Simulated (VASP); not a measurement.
Crystal: AlBP2.

```
B P Al
1.0
     3.49211    0.00000    0.00000
     0.00000    3.49211    0.00000
     0.00000    0.00000    5.21358
B P Al
1 2 1
Direct
  0.00000 0.00000 0.00000
  0.00000 0.50000 0.20914
  0.50000 0.00000 0.79086
  0.50000 0.50000 0.50000
```

Base run:

```yaml
Program: VASP 6.6.1
Functional: PBEsol
Dispersion: D3(BJ)
Potentials_or_basis: VASP PAW PBE potentials, release 64 (B, P, Al)
Cutoff: 500 eV
k_mesh: 6 × 6 × 4
Occupations: gaussian, width 0.01 eV
Spin: no spin polarisation
```

Its results: band gap on the k mesh 0.66 eV; pressure -3.6 GPa; largest force 0.224 eV/Å.

**Question.** The run is repeated on the same cell with these changes: dispersion from D3(BJ) to none; k mesh from 6 × 6 × 4, through Γ to 6 × 6 × 4, shifted. What comes out?

**Answer.** Band gap on the k mesh 0.86 eV; pressure -1.1 GPa; largest force 0.227 eV/Å.

Several settings changed at once.

Caveats: the PAW data sets were made with another functional, which shifts forces and pressure a little; the cell stands under tension (at least some runs); semilocal functionals underestimate gaps, and a narrow one can read as zero (at least some runs); a shifted mesh leaves out Γ, where band edges can lie (at least some runs).

A k mesh can miss the band edges.

Wall time of the runs with 4 atoms in the input: PBEsol+D3(BJ) single point, 21 s; PBEsol single point, 43 s. They ran on one MPI rank of Intel Xeon 8481C. Launch command: `mpirun -np 1 vasp_std > vasp.out`. The times give a sense of scale, and aren't a controlled comparison. The hosts were shared with other jobs, which can slow a run.
